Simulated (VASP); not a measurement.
# LiFeN (P-6m2) in VASP: further runs

LiFeN is run at these levels: PBE; tasks: single point.

Program: VASP 6.6.1. These are calculated values, not measurements. Logs are shortened: lines on timing, memory, paths and dates and some standing lists are left out, and cuts for length are marked.

### Step 1. The cell of the first run

The structure is hexagonal, space group P-6m2 (No. 187). Conventional cell: a = 3.101 Å, b = 3.101 Å, c = 4.145 Å, α = 90.00°, β = 90.00°, γ = 120.00°. Fe (site symmetry -6m2) has 3 N at 1.79 Å within 2.4 Å. N (site symmetry -6m2) has 3 Fe at 1.79 Å and 2 Li at 2.07 Å within 2.4 Å. Within 2.8 Å of Li (site symmetry -6m2) lie 2 N at 2.07 Å and 6 Fe at 2.74 Å.

### Step 2. Single point, PBE, collinear spin, ferromagnetic start

File INCAR:

```
SYSTEM = LiFeN
PREC = Accurate
ENCUT = 520
EDIFF = 1E-6
ISMEAR = -1
SIGMA = 0.05
LREAL = .FALSE.
LASPH = .TRUE.
NELM = 150
ALGO = Normal
ISIF = 2
LWAVE = .FALSE.
LCHARG = .FALSE.
ISPIN = 2
MAGMOM = 6 0 0
LORBIT = 11
NUPDOWN = 6.0
LMAXMIX = 4
GGA = PE
NBANDS = 19
```

File KPOINTS:

```
regular mesh
0
G
  8 8 6
  0 0 0
```

File POSCAR:

```
LiFeN
1.0
    3.1006003459      0.0000000000      0.0000000000
   -1.5503001729      2.6851986665      0.0000000000
    0.0000000000      0.0000000000      4.1453390000
Fe N Li
1 1 1
Direct
    0.3333333333      0.6666666667      0.5000000000
    0.0000000000      0.0000000000      0.5000000000
    0.0000000000      0.0000000000      0.0000000000
```

Potentials or basis: VASP PAW PBE potentials, release 64 (Fe, N, Li_sv).

The run is started by

```console
$ cat potpaw_PBE.64/Fe/POTCAR potpaw_PBE.64/N/POTCAR potpaw_PBE.64/Li_sv/POTCAR > POTCAR
$ mpirun -np 1 vasp_std > vasp.out
```

OUTCAR:

```text
SYSTEM = LiFeN
   PREC = Accurate
   ENCUT = 520
   EDIFF = 1E-6
   ISMEAR = -1
   LREAL = .FALSE.
   LASPH = .TRUE.
   NELM = 150
   ISIF = 2
   ISPIN = 2
   LORBIT = 11
   NUPDOWN = 6.0
   GGA = PE

 ion  position               nearest neighbor table
   1  0.333  0.667  0.500-   2 1.79   2 1.79   2 1.79   3 2.74   3 2.74   3 2.74   3 2.74   3 2.74
                             3 2.74
   2  0.000  0.000  0.500-   1 1.79   1 1.79   1 1.79   3 2.07   3 2.07
   3  0.000  0.000  0.000-   2 2.07   2 2.07   1 2.74   1 2.74   1 2.74   1 2.74   1 2.74   1 2.74

  LATTYP: Found a hexagonal cell.
 ALAT       =     3.1006003459
 C/A-ratio  =     1.3369472159

  Lattice vectors:

 A1 = (   3.1006003459,   0.0000000000,   0.0000000000)
 A2 = (  -1.5503001729,   2.6851986665,   0.0000000000)
 A3 = (   0.0000000000,   0.0000000000,   4.1453390000)

Analysis of symmetry for initial positions (statically):
=====================================================================
 Subroutine PRICEL returns:
 Original cell was already a primitive cell.

 Routine SETGRP: Setting up the symmetry group for a
 hexagonal supercell.

 Subroutine GETGRP returns: Found 12 space group operations
 (whereof 12 operations were pure point group operations)
 out of a pool of 24 trial point group operations.

The static configuration has the point symmetry D_3h.

Analysis of symmetry for dynamics (positions and initial velocities):
=====================================================================
 Subroutine PRICEL returns:
 Original cell was already a primitive cell.

 Routine SETGRP: Setting up the symmetry group for a
 hexagonal supercell.

 Subroutine GETGRP returns: Found 12 space group operations
 (whereof 12 operations were pure point group operations)
 out of a pool of 24 trial point group operations.

The dynamic configuration has the point symmetry D_3h.

Analysis of structural, dynamic, and magnetic symmetry:
=====================================================================
 Subroutine PRICEL returns:
 Original cell was already a primitive cell.

 Routine SETGRP: Setting up the symmetry group for a
 hexagonal supercell.

 Subroutine GETGRP returns: Found 12 space group operations
 (whereof 12 operations were pure point group operations)
 out of a pool of 24 trial point group operations.

The overall configuration has the point symmetry D_3h.

 Subroutine INISYM returns: Found 12 space group operations
 (whereof 12 operations are pure point group operations),
 and found     1 'primitive' translations

----------------------------------------------------------------------------------------
[... 117 lines left out ...]
  Fermi-wavevector in a.u.,A,eV,Ry     =   1.267031  2.394342 21.842368  1.605369
  Thomas-Fermi vector in A             =   2.400201
   LORBIT       =     11    0 simple, 1 ext, 2 COOP (PROOUT), +10 PAW based schemes
   GGA     = PE    functional components
   LHFCALC =     F    Hartree Fock is set to
   AEXX    =    0.0000 exact exchange contribution
   IVDW    =     0    specifies the selected vdW correction
   LEPSILON=     F    determine dielectric tensor
   LRPA    =     F    only Hartree local field effects (RPA)
 spin polarized calculation
  energy-cutoff  :      520.00
  volume of cell :       34.51
 maximum number of plane-waves:       942
 NGX is ok and might be reduce to    24

 number of electron      15.9999986 magnetization       5.9999999

 Free energy of the ion-electron system (eV)
  ---------------------------------------------------
  ext. energy  EPLUGINS =         0.00000000
  ---------------------------------------------------
  free energy    TOTEN  =       -14.28420130 eV

  energy without entropy =      -14.28342147  energy(sigma->0) =      -14.28381138

 E-fermi :   1.1943     XC(G=0): -10.1842

 val. band max:        7.2120636363   @ k =   0.3750   0.2500   0.5000
 cond. band min:       1.8245423188   @ k =   0.0000   0.0000   0.0000
 fundamental gap:     -5.3875213174
 Fermi energy:         7.3005327883

 spin component 1

 k-point     1 :       0.0000    0.0000    0.0000
  band No.  band energies     occupation
      1     -41.1564      1.00000
      2     -12.4956      1.00000
      3      -3.7713      1.00000
      4      -3.7713      1.00000
      5      -1.9330      1.00000
      6      -1.1566      1.00000
[... 517 lines left out ...]
     18      20.1770      0.00000
     19      20.7969      0.00000

 [... further k-points ...]

 spin component 2

 k-point     1 :       0.0000    0.0000    0.0000
  band No.  band energies     occupation
      1     -40.9849      1.00000
      2     -11.2166      1.00000
      3      -1.4152      1.00000
      4      -1.4151      1.00000
      5       0.2097      1.00000
      6       1.8245      0.00000
[... 517 lines left out ...]
     18      21.6511      0.00000
     19      22.5543      0.00000

 [... further k-points ...]
[... 5 lines left out ...]
  --------------------------------------------------------------------------------------
  -------------------------------------------------------------------------------------
  Total       12.3681794     12.3681794      4.2056876      0.0000000      0.0000000      0.0000000
  in kB      574.1615338    574.1615338    195.2384368      0.0000000      0.0000000      0.0000000
  external PRESSURE =     447.8538348 kB  Pullay stress =       0.0000000 kB

 VOLUME and BASIS-vectors are now :
 -----------------------------------------------------------------------------
  energy-cutoff  :      520.00
  volume of cell :       34.51
      direct lattice vectors                 reciprocal lattice vectors
     3.100600346  0.000000000  0.000000000     0.322518186  0.186205962  0.000000000
    -1.550300173  2.685198666  0.000000000     0.000000000  0.372411923  0.000000000
     0.000000000  0.000000000  4.145339000     0.000000000  0.000000000  0.241234794

 POSITION                                       TOTAL-FORCE (eV/Angst)
 -----------------------------------------------------------------------------------
     -0.00000      1.79013      2.07267        -0.000000     -0.000000      0.000000
      0.00000      0.00000      2.07267         0.000000      0.000000      0.000000
      0.00000      0.00000      0.00000        -0.000000      0.000000      0.000000
 -----------------------------------------------------------------------------------
    total drift:                               -0.000001      0.000001     -0.000000

  FREE ENERGIE OF THE ION-ELECTRON SYSTEM (eV)
  ---------------------------------------------------
  free  energy   TOTEN  =       -14.2842012966 eV

  energy  without entropy=      -14.2834214691  energy(sigma->0) =      -14.28381138

 total charge

# of ion       s       p       d       tot
------------------------------------------
    1        0.525   0.813   6.007   7.345
    2        1.264   2.597   0.000   3.861
    3        2.030   0.089   0.000   2.119
--------------------------------------------------
tot          3.819   3.499   6.007  13.325

 magnetization (x)

# of ion       s       p       d       tot
------------------------------------------
    1        0.113   0.241   3.821   4.176
    2        0.046   0.557   0.000   0.603
    3        0.021   0.061   0.000   0.082
--------------------------------------------------
tot          0.180   0.860   3.821   4.861
```

It took 44 s on 1 thread of Intel Xeon 8481C, shared host; peak memory 0.19 GiB.

Results:

| Property | Result |
| --- | --- |
| Free energy | -14.2842 eV |
| Net moment | 6.00 μB per cell |
| Site moments | Fe +4.18; N +0.60; Li +0.08 μB |
| Valence electrons inside the program's atomic spheres | Fe 7.34; N 3.86; Li 2.12 |

Caveat: the cutoff is under 1.25 times the usual one of these potentials, so pressure, stress and relaxed cells hold a basis-set (Pulay) error; the total moment is fixed, so each spin has its own Fermi level and the state may be an excited one; a cell with one magnetic atom can't hold antiferromagnetic order, which such compounds often take.

### Step 3. Single point, PBE, collinear spin, ferromagnetic start

File INCAR:

```
ALGO = Normal
EDIFF = 1E-6
ENCUT = 520
GGA = PE
ISIF = 2
ISMEAR = -1
ISPIN = 2
LASPH = True
LCHARG = False
LMAXMIX = 4
LORBIT = 11
LREAL = False
LWAVE = False
MAGMOM = 3 0 0
NBANDS = 19
NELM = 150
NUPDOWN = 3.0
PREC = Accurate
SIGMA = 0.05
```

File KPOINTS:

```
k-points
0
Gamma
  8 8 6
```

POSCAR is that of step 2.

Potentials or basis: VASP PAW PBE potentials, release 64 (Fe, N, Li_sv).

The run is started by

```console
$ cat potpaw_PBE.64/Fe/POTCAR potpaw_PBE.64/N/POTCAR potpaw_PBE.64/Li_sv/POTCAR > POTCAR
$ mpirun -np 1 vasp_std > vasp.out
```

It took 24 s on 1 thread of Intel Xeon 8481C, shared host; peak memory 0.19 GiB.

It converged, with:

```yaml
Free_energy: -18.5041 eV
Net_moment: 3.00 μB per cell
Site_moments: Fe +2.69; N +0.15; Li +0.00 μB
Valence_electrons_inside_the_program's_atomic_spheres: Fe 7.58; N 3.78; Li 2.10
```

Caveat: the cutoff is under 1.25 times the usual one of these potentials, so pressure, stress and relaxed cells hold a basis-set (Pulay) error; the total moment is fixed, so each spin has its own Fermi level and the state may be an excited one; a cell with one magnetic atom can't hold antiferromagnetic order, which such compounds often take.
